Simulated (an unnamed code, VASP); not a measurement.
## BN in VASP and in the unnamed code

POSCAR

```
BN
1.0
    2.5039917043      0.0000000000      0.0000000000
   -1.2519958522      2.1685204268      0.0000000000
    0.0000000000      0.0000000000      6.6612000000
B N
2 2
Direct
    0.3600591824      0.6862313460      0.2500000000
    0.6399408176      0.3137686540      0.7500000000
    0.3066461145      0.6471302666      0.7500000000
    0.6933538855      0.3528697334      0.2500000000
```

The input INCAR.step1:

```
ALGO     = Normal         # electronic algorithm
EDIFF    = 1E-4           # SCF threshold, eV
ENCUT    = 520            # plane-wave cutoff, eV
GGA      = PE             # functional
ISMEAR   = 0              # smearing method
LASPH    = True           # aspherical terms in the spheres
LCHARG   = False          # write CHGCAR
LREAL    = False          # projectors in reciprocal space
LWAVE    = True           # write WAVECAR
NBANDS   = 16             # bands
NELM     = 100            # most SCF steps
PREC     = Accurate       # precision mode
SIGMA    = 0.05           # smearing width, eV
```

File INCAR.step2:

```
ALGO     = Normal         # electronic algorithm
EDIFF    = 1E-6           # SCF threshold, eV
ENCUT    = 520            # plane-wave cutoff, eV
ISIF     = 2              # what is computed and relaxed
ISMEAR   = 0              # smearing method
ISTART   = 1            
LASPH    = True           # aspherical terms in the spheres
LCHARG   = False          # write CHGCAR
LMIXTAU  = True         
LREAL    = False          # projectors in reciprocal space
LWAVE    = False          # write WAVECAR
METAGGA  = R2SCAN         # meta-GGA
NBANDS   = 16             # bands
NELM     = 100            # most SCF steps
PREC     = Accurate       # precision mode
SIGMA    = 0.05           # smearing width, eV
```

KPOINTS

```
k-points
0
Gamma
  12 12 4
```

Input for the unnamed code:

```yaml
crystal:
  lattice:
    - [2.5039917043, 0.0, 0.0]
    - [-1.2519958522, 2.1685204268, 0.0]
    - [0.0, 0.0, 6.6612]
  atoms:
    - { symbol: B, position: [0.3600591824, 0.686231346, 0.25] }
    - { symbol: B, position: [0.6399408176, 0.313768654, 0.75] }
    - { symbol: "N", position: [0.3066461145, 0.6471302666, 0.75] }
    - { symbol: "N", position: [0.6933538855, 0.3528697334, 0.25] }
basis:
  ecutwfc: 500
kpoints:
  mp_grid: { grid: [12, 12, 4] }
hamiltonian:
  xc: r2scan
scf:
  occupations: { method: gaussian, width: 0.05 }
output:
  forces: true
  stress: true
  eigenvalues: true
```

Change from the starting cell: mode 4 (47.7 1/cm) frozen in, largest displacement +0.060 Å.

Alike in both runs: task single point; functional r2SCAN; k mesh 12 × 12 × 4; occupations gaussian, width 0.05 eV; no spin polarisation.

```csv
,VASP,unnamed code
version,VASP 6.6.1,unnamed code
potentials or method,"VASP PAW PBE potentials, release 64 (B, N)","scalar-relativistic, plane waves, PAW"
plane-wave cutoff (eV),520,500
valence electrons in the cell,16,16
```

The unnamed code gave:

| Quantity | Value |
| --- | --- |
| gap on the k mesh at the Fermi level (eV) | 4.65 |
| least direct gap on the mesh (eV) | 5.07 |
| pressure (GPa) | -0.6 |
| traceless stress, the component that is largest in VASP (GPa) | 1.49 |
| rms of the force components (eV/Å) | 0.004 |

Task: Which values does VASP return?

Result: gap on the k mesh at the Fermi level (eV): 4.69; least direct gap on the mesh (eV): 5.10; pressure (GPa): -0.2; traceless stress, the component that is largest in VASP (GPa): 0.82; rms of the force components (eV/Å): 0.004.

VASP's potentials were made for PBE, not for r2SCAN. Atom by atom the forces differ by 0.000 eV/Å (rms over components). The functional is the same, so the differences come from potentials, cutoffs and numerics.

Run times:

|  | VASP | unnamed code |
| --- | --- | --- |
| wall time | not given | 4.6 s |
| run on | 1 core | 2 threads |
| processor | AMD EPYC 9R45 (Zen 5) | virtual AMD Turin (Zen 5) |
| launch command | `mpirun -np 1 vasp_std > vasp.out` | `dft run input.yaml --threads 2 --pin off --max-ram 5120MiB --backend cpu --events-out ev --progress --plain --runs-dir out` |

Each run was timed once on a host shared with other jobs, which can slow it. A run may also have computed things that aren't shown. The unnamed code was a development build.
